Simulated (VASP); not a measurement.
## CdH2O2: single point with PBEsol

The system is CdH2O2.

```
CELL_PARAMETERS angstrom
3.51553 0.00000 0.00000
-1.75776 3.04453 0.00000
0.00000 0.00000 4.64298
ATOMIC_POSITIONS crystal
Cd 0.00000 0.00000 0.00000
H 0.66667 0.33333 0.55096
H 0.33333 0.66667 0.44904
O 0.66667 0.33333 0.75937
O 0.33333 0.66667 0.24063
```

```
Program             : VASP 6.6.1
Task                : single point
Functional          : PBEsol
Potentials or basis : VASP PAW PBE potentials, release 64 (Cd_sv_GW, H, O)
Cutoff              : 700 eV
k mesh              : 12 × 12 × 8
Occupations         : gaussian, width 0.05 eV
Spin                : no spin polarisation
```

The pressure is -0.6 GPa and the largest force is 0.772 eV/Å. The band gap on the k mesh is 1.62 eV (least direct gap 1.96 eV).

Forces on the atoms (eV/Å):
```
Cd   0.000  0.000  0.000
H    0.000  0.000 -0.615
H    0.000  0.000  0.615
O    0.000  0.000  0.772
O    0.000  0.000 -0.772
```

Stress tensor (GPa, compression positive):
```
-1.80  0.00  0.00
 0.00 -1.80  0.00
 0.00  0.00  1.91
```

Levels at points of the mesh, in eV from the valence-band top:
| k point | band 13 | band 14 | band 15 | band 16 | band 17 | band 18 | band 19 | band 20 | band 21 | band 22 |
| --- | --- | --- | --- | --- | --- | --- | --- | --- | --- | --- |
| (0.00, 0.00, 0.00) | -4.21 | -1.07 | -1.07 | -0.35 | -0.35 | 1.62 | 6.10 | 9.98 | 12.78 | 12.78 |
| (0.50, 0.00, 0.00) | -3.61 | -2.94 | -2.48 | -2.22 | 0.00 | 6.38 | 6.48 | 8.79 | 10.40 | 11.09 |
| (0.00, 0.00, 0.50) | -4.90 | -1.31 | -1.31 | -0.07 | -0.07 | 4.27 | 4.29 | 11.01 | 11.21 | 12.75 |
| (0.50, 0.00, 0.50) | -4.06 | -2.41 | -2.05 | -1.76 | -0.49 | 5.96 | 6.92 | 9.03 | 9.29 | 10.34 |

Run time: 2.2 min on 1 thread of AMD EPYC 9R45 96-Core Processor (Zen 5) (shared host), peak memory 0.37 GiB.

Caveat: the PAW data sets were made with another functional, which shifts forces and pressure a little. A k mesh can miss the band edges.
